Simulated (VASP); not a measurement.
**HfO2 (strained fluorite), r²SCAN single-point calculation: the unnamed code's output and VASP's**

```
CELL_PARAMETERS angstrom
0.03775 2.54164 2.54164
2.54164 0.03775 2.54164
2.54164 2.54164 0.03775
ATOMIC_POSITIONS crystal
Hf 0.00000 0.00000 0.00000
O 0.24898 0.24898 0.24898
O 0.75102 0.75102 0.75102
```

The unnamed code printed

```
SCF 1 converged in 7 iterations: F = -16876.183852 eV  dr2 = 3.69e-8
  greatest PAW one-centre occupation: 0.999 electrons in one spin orbital (limit 2), on the Hf atom at site 0 (counted from 0), in its partial waves of l = 3
NSCF: frozen V_eff on 7 k-points
SCF converged after 7 iterations
Free energy (F): -16876.183852 eV
Harris-Foulkes:  -16876.183852 eV  (|F-HF|=1.48e-8)
Internal energy: -16876.183852 eV  (E = F + TS)
E sigma→0 (E₀):  -16876.183852 eV
Fermi energy:    15.993006 eV
--- Per-component energies (eV) ---
  E_band       = 37.376701
  E_kinetic    = 775.721823
  E_local      = -5696.061779  (includes V_loc(G=0)·N_el)
  E_nonlocal   = -1152.411885
  E_hartree    = 2618.839444
  E_xc         = -431.337294
  E_vxc        = -505.639824  (∫ρ·V_xc dr)
  E_paw        = -7271.305715  (= ΣΔE_a)
  E_vpaw       = 1350.550878  (= ΣTr[D̂ρ^β])
  E_aug_tail   = 0.002138  (compensation charges beyond the density's cutoff)
  E_vtau       = 27.532077  (kinetic-family band-sum trace: ∫τ·v_τ [+ j·A + Jᵃ·Aᵃ] dr)
  E_ewald      = -5719.888223
  E_core_change = 0.257640  (= ΣΔE_core)
  E_smearing   = -0.000000  (= −TS)
  E_closure    = -0.000000  (closes the sum)
  Σ components = -16876.183852   (vs F -16876.183852, Δ=0.00e0)
--- Forces (eV/Å), atoms counted from 1 ---
  atom   1  Hf     0.00000000     0.00000000     0.00000000
  atom   2  O     -0.00005194    -0.00005194    -0.00005194
  atom   3  O      0.00005194     0.00005194     0.00005194
  max |Σ_I F_I| component: 1.16e-18 eV/Å
--- Stress (GPa, compression-positive) ---
        2.215706      -1.120340      -1.120340
       -1.120340       2.215706      -1.120340
       -1.120340      -1.120340       2.215706
  P = ⅓ Tr σ = 2.2157 GPa (22.157 kbar)
--- Band table (eV; the first three rows and the last of 65) ---
  k-point 0: bands = ["-46.5806", "-14.4376", "-14.4260", "-14.4260", "-3.8743", "-0.9777", "5.0542", "5.0542", "5.0553", "5.1254", "5.1254", "5.1304", "5.3191", "10.3648", "10.4423", "10.4423", "15.3258", "15.3258", "15.3760", "20.4348", "20.4348", "22.5267", "27.1008"]
  k-point 1: bands = ["-46.5782", "-14.5059", "-14.4440", "-14.4349", "-3.6557", "-1.1273", "5.0580", "5.0585", "5.0592", "5.1191", "5.1227", "5.1267", "5.2715", "10.5371", "10.6016", "10.8844", "14.8718", "15.0472", "15.0768", "20.7101", "20.7357", "23.1244", "26.5263"]
  k-point 2: bands = ["-46.5723", "-14.6873", "-14.4623", "-14.4561", "-3.1479", "-1.4259", "5.0655", "5.0658", "5.0730", "5.1073", "5.1105", "5.1266", "5.1883", "10.9451", "10.9867", "11.9086", "13.9508", "14.5166", "14.5366", "21.1122", "21.2065", "23.6489", "26.1118"]
  k-point 64: bands = ["-46.5662", "-14.9050", "-14.4744", "-14.4744", "-2.6210", "-1.5977", "5.0633", "5.0633", "5.0838", "5.1049", "5.1049", "5.1313", "5.1338", "11.5150", "11.5150", "12.8913", "13.1657", "14.0797", "14.0797", "21.1055", "21.1055", "23.4189", "25.5708"]
```

Datasets and cutoffs are each program's own. VASP's cell holds 22 valence electrons and the unnamed code's 38. The unnamed code's stress includes a Pulay correction; VASP's doesn't.

**Question.** What does VASP give for the same cell and level of theory?

**Answer.** gap between bands v and c 4.34 eV; least direct gap 4.34 eV; pressure -1.8 GPa.

From OUTCAR

```
k-points           NKPTS =     65   k-points in BZ     NKDIM =     65   number of bands    NBANDS=     18

   NELECT =      22.0000    total number of electrons

   dimension x,y,z NGX =    28 NGY =   28 NGZ =   28
   dimension x,y,z NGXF=    56 NGYF=   56 NGZF=   56

  energy-cutoff  :      520.00
  volume of cell :       32.11
      direct lattice vectors                 reciprocal lattice vectors
     0.037745570  2.541636066  2.541636066    -0.201161097  0.198217391  0.198217391
     2.541636066  0.037745570  2.541636066     0.198217391 -0.201161097  0.198217391
     2.541636066  2.541636066  0.037745570     0.198217391  0.198217391 -0.201161097

 k-points in reciprocal lattice and weights: KPOINTS created by Atomic Simulation Env
   0.00000000  0.00000000  0.00000000       0.002
   0.12500000  0.00000000 -0.00000000       0.012
   0.25000000  0.00000000 -0.00000000       0.012
   0.37500000  0.00000000 -0.00000000       0.012
   0.50000000  0.00000000 -0.00000000       0.006
   0.12500000  0.12500000 -0.00000000       0.012
   0.25000000  0.12500000 -0.00000000       0.023
   0.37500000  0.12500000 -0.00000000       0.023
   ...

 E-fermi :   4.1280

 k-point     1 :       0.0000    0.0000    0.0000
  band No.  band energies     occupation
      1     -26.5587      2.00000
      2     -26.5479      2.00000
      3     -26.5479      2.00000
      4     -15.7862      2.00000
      5     -12.7104      2.00000
      6      -1.5478      2.00000
      7      -1.4719      2.00000
      8      -1.4719      2.00000
      9       3.3731      2.00000
     10       3.3731      2.00000
     11       3.4274      2.00000
     12       8.4787      0.00000
     13       8.4787      0.00000
     14      10.6213      0.00000
     15      15.1188      0.00000
     16      15.2674      0.00000
     17      15.2674      0.00000
     18      16.7995      0.00000

 k-point     2 :       0.1250    0.0000   -0.0000
  band No.  band energies     occupation
      1     -26.6250      2.00000
      2     -26.5650      2.00000
      3     -26.5565      2.00000
      4     -15.5667      2.00000
      5     -12.8866      2.00000
      6      -1.3799      2.00000
      7      -1.3167      2.00000
      8      -1.0479      2.00000
      9       2.9220      2.00000
     10       3.0972      2.00000
     11       3.1302      2.00000
     12       8.7551      0.00000
     13       8.7805      0.00000
     14      11.2199      0.00000
     15      14.5408      0.00000
     16      14.8400      0.00000
     17      14.9978      0.00000
     18      16.7982      0.00000

 k-point     3 :       0.2500    0.0000   -0.0000
  band No.  band energies     occupation
      1     -26.8003      2.00000
      2     -26.5827      2.00000
      3     -26.5771      2.00000
      4     -15.0548      2.00000
      5     -13.2367      2.00000
      6      -0.9775      2.00000
      7      -0.9366      2.00000
      8      -0.0495      2.00000
      9       2.0119      2.00000
     10       2.5716      2.00000
     11       2.5891      2.00000
     12       9.1585      0.00000
     13       9.2521      0.00000
     14      11.7170      0.00000
     15      14.1519      0.00000
     16      14.3287      0.00000
     17      14.5141      0.00000
     18      16.7930      0.00000

 k-point     4 :       0.3750    0.0000   -0.0000
  band No.  band energies     occupation
      1     -26.9657      2.00000
      2     -26.6002      2.00000
      3     -26.5976      2.00000
      4     -14.6443      2.00000
      5     -13.4099      2.00000
      6      -0.5659      2.00000
      7      -0.5651      2.00000
      8       0.8624      2.00000
      9       1.2327      2.00000
     10       2.1775      2.00000
     11       2.2644      2.00000
     12       9.2066      0.00000
     13       9.3644      0.00000
     14      11.4997      0.00000
     15      14.0549      0.00000
     16      14.2625      0.00000
     17      14.3595      0.00000
     18      16.7807      0.00000

 k-point     5 :       0.5000    0.0000   -0.0000
  band No.  band energies     occupation
      1     -27.0316      2.00000
      2     -26.6074      2.00000
      3     -26.6060      2.00000
      4     -14.5535      2.00000
      5     -13.3805      2.00000
      6      -0.4252      2.00000
      7      -0.3983      2.00000
      8       0.9271      2.00000
      9       1.1947      2.00000
     10       2.0662      2.00000
     11       2.1886      2.00000
     12       9.1203      0.00000
     13       9.2999      0.00000
     14      11.7438      0.00000
     15      13.7224      0.00000
     16      14.0189      0.00000
     17      14.2301      0.00000
     18      16.7865      0.00000

 ...

  Total       -0.3701125     -0.3701125     -0.3701125     -0.2133426     -0.2133426     -0.2133426
  in kB      -18.4695940    -18.4695940    -18.4695940    -10.6463614    -10.6463614    -10.6463614
  external PRESSURE =     -18.4695940 kB  Pullay stress =       0.0000000 kB

 POSITION                                       TOTAL-FORCE (eV/Angst)
 -----------------------------------------------------------------------------------
      0.00000      0.00000      0.00000         0.000000      0.000000      0.000000
      1.27505      1.27505      1.27505         0.009732      0.009732      0.009732
      3.84596      3.84596      3.84596        -0.009732     -0.009732     -0.009732
 -----------------------------------------------------------------------------------
    total drift:                                0.000000      0.000000     -0.000000

  FREE ENERGIE OF THE ION-ELECTRON SYSTEM (eV)
  ---------------------------------------------------
  free  energy   TOTEN  =       -68.5466699188 eV

  energy  without entropy=      -68.5466699188  energy(sigma->0) =      -68.54666992
```

VASP's potentials hold 22 valence electrons a cell and the unnamed code's 38, so a difference between the two programs can come from the potentials and not from the codes.

Cost: the r2SCAN single point behind this (3 atoms in its input) took 2.3 min on one MPI rank of Intel Xeon Platinum 8488C. Launch command: `mpirun -np 1 vasp_std`. The host was shared, so the time is rough.
